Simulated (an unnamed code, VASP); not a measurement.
Two plane-wave programs on Ta2H

INCAR

```
SYSTEM = Ta2H
ALGO = Normal
EDIFF = 1E-7
EDIFFG = -0.04
ENCUT = 500
GGA = PE
GGA_COMPAT = .False.
IBRION = 2
ISIF = 3
ISMEAR = 0
LASPH = .True.
LCHARG = .False.
LREAL = .False.
LWAVE = .False.
NELM = 120
NELMIN = 4
NSW = 90
PREC = Accurate
SIGMA = 0.1
```

The input KPOINTS:

```
k-points
0
Gamma
  6 6 4
  0 0 0
```

Contents of POSCAR:

```
Ta2H
1.0
    2.7355104900      0.0000000000      0.0000000000
   -1.3677552500      2.3690215800      0.0000000000
    0.0000000000      0.0000000000      5.2141632800
Ta H
2 1
Direct
    0.0000000000      0.0000000000      0.2223419400
    0.0000000000      0.0000000000      0.7776580600
    0.0000000000      0.0000000000      0.5000000000
```

Input for the unnamed code:

```yaml
crystal:
  lattice:
    - [2.73551049, 0.0, 0.0]
    - [-1.36775525, 2.36902158, 0.0]
    - [0.0, 0.0, 5.21416328]
  atoms:
    - { symbol: Ta, position: [0.0, 0.0, 0.22234194] }
    - { symbol: Ta, position: [0.0, 0.0, 0.77765806] }
    - { symbol: H, position: [0.0, 0.0, 0.5] }
basis:
  ecutwfc: 420
kpoints:
  mp_grid: { grid: [6, 6, 4] }
hamiltonian:
  xc: pbe
scf:
  occupations: { method: gaussian, width: 0.1 }
  lower_state_search: "off"
output:
  forces: true
  stress: true
  eigenvalues: true
relax:
  adjacent_minimum: "off"
  f_tol: 0.04
  max_steps: 70
  cell: { stress_tol: 0.4 }
```

Alike in both runs: task relaxation of cell and atoms; functional PBE; k mesh 6 × 6 × 4; occupations gaussian, width 0.1 eV; no spin polarisation.

|  | VASP | unnamed code |
| --- | --- | --- |
| version | VASP 6.6.1 | unnamed code |
| potentials or method | VASP PAW PBE potentials, release 64 (Ta_pv, H) | scalar-relativistic, plane waves, PAW |
| plane-wave cutoff (eV) | 500 | 420 |
| valence electrons in the cell | 23 | 27 |

|  | VASP | unnamed code | unnamed code less VASP |
| --- | --- | --- | --- |
| gap on the k mesh at the Fermi level, each at its own relaxed structure (eV) | none | none | - |
| relaxed volume (Å³/atom) | 15.22 | 15.26 | +0.037 |
| relaxed length of the cell vector where the two differ most in proportion (Å) | 6.329 | 6.338 | +0.0089 |

A gap of «none» marks a metal or a gap that the smearing closes. VASP's potentials hold 23 valence electrons a cell and the unnamed code's 27, so a difference there can come from the potentials and not from the codes.

The k mesh is coarse, so the values compare programs but aren't converged. Spin-orbit coupling is off throughout. Noted on VASP's run: the volume moved by over 15 %.

How long it took:

- unnamed code: 5.3 s of wall time on 1 thread of an Intel Xeon 6975P-C (Granite Rapids), started by `dft run input.yaml --threads 1 --pin off --max-ram 2560MiB --backend cpu --events-out ev --progress --plain --runs-dir out`.

Each time is that of a single run on a host shared with other jobs, which can slow it. The unnamed code's time covers its whole relaxation, of 10 steps. The unnamed code was a development build.
